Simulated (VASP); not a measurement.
Input of a VASP 6.6.1 run:

POSCAR

```
MgS
1.0
    0.0000000000      2.6017870214      2.6017870214
    2.6017870214      0.0000000000      2.6017870214
    2.6017870214      2.6017870214      0.0000000000
Mg S
1 1
Direct
    0.0000000000      0.0000000000      0.0000000000
    0.5000000000      0.5000000000      0.5000000000
```

File INCAR.step1:

```
ALGO = Normal ; EDIFF = 1E-5
ENCUT = 660 ; GGA = PE
GGA_COMPAT = F ; ISMEAR = 0
LASPH = T ; LCHARG = F
LREAL = F ; LWAVE = T
NBANDS = 11 ; NELM = 120
PREC = Accurate ; SIGMA = 0.01
```

Contents of INCAR.step2:

```
ALGO = Normal ; EDIFF = 1E-6
ENCUT = 660 ; GGA_COMPAT = F
ISIF = 2 ; ISMEAR = 0
ISTART = 1 ; LASPH = T
LCHARG = F ; LMIXTAU = T
LREAL = F ; LWAVE = F
METAGGA = R2SCAN ; NBANDS = 11
NELM = 120 ; PREC = Accurate
SIGMA = 0.01
```

File KPOINTS:

```
k-points
0
Gamma
  6 6 6
```

Potentials or basis: VASP PAW PBE potentials, release 64 (Mg, S).

Command:

```bash
$ cat potpaw_PBE.64/Mg/POTCAR potpaw_PBE.64/S/POTCAR > POTCAR
$ cp INCAR.step1 INCAR
$ mpirun -np 1 vasp_std > vasp.out
$ cp INCAR.step2 INCAR
$ mpirun -np 1 vasp_std > vasp.out
```

Estimate the pressure.

-0.5 GPa.

What does it give for the band gap on the k mesh?

3.43 eV (least direct gap 4.61 eV).

Caveat: the PAW data sets were made with another functional, which shifts forces and pressure a little. A k mesh can miss the band edges.

The r2SCAN single point behind this (2 atoms in its input) took 26 s of wall time on one MPI rank of Intel Xeon 8481C. The host was shared with other jobs.
